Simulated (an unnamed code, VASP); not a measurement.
One calculation of GeBP2, two programs

```
CELL_PARAMETERS angstrom
3.05060 0.00000 0.00000
-1.52530 2.64189 0.00000
0.00000 0.00000 13.65302
ATOMIC_POSITIONS crystal
Ge 0.33333 0.66667 0.75000
Ge 0.66667 0.33333 0.25000
B 0.00000 0.00000 0.50000
B 0.00000 0.00000 0.00000
P 0.33333 0.66667 0.41400
P 0.66667 0.33333 0.91400
P 0.66667 0.33333 0.58600
P 0.33333 0.66667 0.08600
```

Alike in both runs: task relaxation of cell and atoms; functional PBE; k mesh 12 × 12 × 4; occupations gaussian, width 0.1 eV; no spin polarisation.

|  | VASP | unnamed code |
| --- | --- | --- |
| version | VASP 6.6.1 | unnamed code |
| potentials or method | VASP PAW PBE potentials, release 64 (Ge_d, B, P) | scalar-relativistic, plane waves, PAW |
| plane-wave cutoff (eV) | 600 | 420 |
| valence electrons in the cell | 54 | 54 |

|  | VASP | unnamed code | unnamed code less VASP |
| --- | --- | --- | --- |
| gap on the k mesh at the Fermi level, each at its own relaxed structure (eV) | none | none | - |
| relaxed volume (Å³/atom) | 13.50 | 13.50 | -0.003 |
| relaxed length of the cell vector where the two differ most in proportion (Å) | 12.238 | 12.231 | -0.0064 |

A gap of «none» marks a metal or a gap that the smearing closes.

Run times:

|  | VASP | unnamed code |
| --- | --- | --- |
| wall time | not given | 180 s |
| run on | 1 core | 1 thread |
| processor | Intel Xeon Platinum 8375C (Ice Lake) | Arm Neoverse V1 |
| launch command | `mpirun -np 1 vasp_std > vasp.out` | `dft run input.yaml --threads 1 --pin off --max-ram 2560MiB --backend cpu --events-out ev --progress --plain --runs-dir out` |

Each time is that of a single run on a host shared with other jobs, which can slow it. The unnamed code's time covers its whole relaxation, of 12 steps. The unnamed code was a development build. These times show the scale of the cost.
